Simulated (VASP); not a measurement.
Crystal: CoO.

```
Co O
1.0
     1.50547    0.86918    2.43993
    -1.50547    0.86918    2.43993
     0.00000   -1.73837    2.43993
Co O
1 1
Direct
  0.00000 0.00000 0.00000
  0.50000 0.50000 0.50000
```

| Quantity | Value |
| --- | --- |
| Program | VASP 6.6.1 |
| Task | relaxation of cell and atoms |
| Functional | PBEsol |
| Potentials or basis | VASP PAW PBE potentials, release 64 (Co, O) |
| Cutoff | 600 eV |
| k mesh | 18 × 18 × 18 |
| Occupations | gaussian, width 0.1 eV |
| Spin | no spin polarisation |

At the start: pressure -27.6 GPa; volume 9.58 Å³/atom.

Problem. Where does the relaxation end?

Solution. Over 8 steps the energy falls by 136.6 meV/atom and the volume is 8.22 Å³/atom (-14.2 %); space group Fm-3m (No. 225, to 0.1 Å) before and after.

Step by step:
```tsv
step	energy change (eV)	largest force (eV/Å)	pressure (GPa)	volume (Å³)
1	0.0000	0.0000	-27.62	19.16
2	-0.1402	0.0000	31.19	14.93
3	-0.2730	0.0000	-0.41	16.45
4	-0.2730	0.0000	0.38	16.40
5	-0.2730	0.0000	-0.24	16.45
6	-0.2731	0.0000	-0.08	16.43
7	-0.2731	0.0000	0.06	16.43
8	-0.2731	0.0000	-0.03	16.43
```

Final structure:
```
CELL_PARAMETERS angstrom
1.42798 0.82445 2.32609
-1.42798 0.82445 2.32609
0.00000 -1.64889 2.32609
ATOMIC_POSITIONS crystal
Co 0.00000 0.00000 0.00000
O 0.50000 0.50000 0.50000
```

Caveat: the PAW data sets were made with another functional, which shifts forces and pressure a little; an odd number of electrons without spin polarisation forces a metal; a magnetic or distorted state may lie lower; the run has no spin polarisation.

The PBEsol cell relaxation behind this (2 atoms in its input) took 4.9 min of wall time on one MPI rank of Intel Xeon 6975P-C (Granite Rapids). Launch command: `mpirun -np 1 vasp_std > vasp.out`. The host was shared with other jobs.
